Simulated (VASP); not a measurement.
Input of a VASP 6.6.1 run:

The input INCAR:

```
PREC = Accurate ; ENCUT = 520
EDIFF = 1E-6 ; ISMEAR = 0
SIGMA = 0.05 ; LREAL = F
LASPH = T ; NELM = 120
ALGO = Normal ; ISIF = 2
LWAVE = F ; LCHARG = F
LDIPOL = T ; IDIPOL = 3
DIPOL = 0.5 0.5 0.377 ; GGA = PE
IVDW = 12 ; NBANDS = 16
GGA_COMPAT = F ; NELMDL = -8
```

KPOINTS

```
Automatic mesh
0
Gamma
  12 12 1
```

The input POSCAR:

```
BN
1.0
    2.5081782805      0.0000000000      0.0000000000
   -1.2540891402      2.1721461081      0.0000000000
    0.0000000000      0.0000000000     17.5000000000
B N
2 2
Direct
    0.3333333333      0.6666666667      0.2571428571
    1.1666666667     -0.1666666667      0.4960000000
    0.6666666667      0.3333333333      0.2571428571
    0.8333333333      0.1666666667      0.4960000000
```

Potentials or basis: VASP PAW PBE potentials, release 64 (B, N).

Launch:

```sh
$ cat potpaw_PBE.64/B/POTCAR potpaw_PBE.64/N/POTCAR > POTCAR
$ mpirun -np 1 vasp_std > vasp.out
```

(1) What does it give for the largest force?

(2) What does it give for the dispersion energy per atom?

(3) Predict the band gap on the k mesh.

## Answers

(1) 0.027 eV/Å.

(2) -0.091 eV.

(3) 4.54 eV.

Caveat: the cell differs from its parent crystal (layers slid over each other).

Timing: the PBE+D3(BJ) single point behind this (4 atoms in its input) took 3.6 min (wall time) on one MPI rank of Intel Xeon (Emerald Rapids). The host was shared with other jobs.
